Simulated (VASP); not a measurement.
Input of a VASP 6.6.1 run:

File INCAR:

```
SYSTEM = Ag
ALGO     = Normal         ! electronic algorithm
EDIFF    = 1E-6           ! SCF threshold, eV
ENCUT    = 400            ! plane-wave cutoff, eV
GGA      = PE             ! functional
GGA_COMPAT= .False.      
ISIF     = 2              ! what is computed and relaxed
ISMEAR   = 0              ! smearing method
LASPH    = .True.         ! aspherical terms in the spheres
LCHARG   = .False.        ! write CHGCAR
LREAL    = .False.        ! projectors in reciprocal space
LWAVE    = .False.        ! write WAVECAR
NBANDS   = 12             ! bands
NELM     = 120            ! most SCF steps
PREC     = Accurate       ! precision mode
SIGMA    = 0.1            ! smearing width, eV
```

KPOINTS

```
k-points
0
Gamma
  6 6 6
  0 0 0
```

File POSCAR:

```
Ag
1.0
    4.0039540000      0.0000000000      0.0000000000
    0.0000000000      4.0039540000      0.0000000000
    0.0000000000      0.0000000000      4.0039540000
Ag
1
Direct
    0.5000000000      0.5000000000      0.5000000000
```

Potentials or basis: VASP PAW PBE potentials, release 64 (Ag).

Command:

```sh
$ cat potpaw_PBE.64/Ag/POTCAR > POTCAR
$ mpirun -np 1 vasp_std > vasp.out
```

(1) Predict the pressure.

Results:

(1) -2.9 GPa.

Time and hardware: the PBE single point behind this took 13 s of wall time on one MPI rank of Intel Xeon Platinum 8259CL (Skylake/Cascade Lake). The host was shared, so the time is rough.
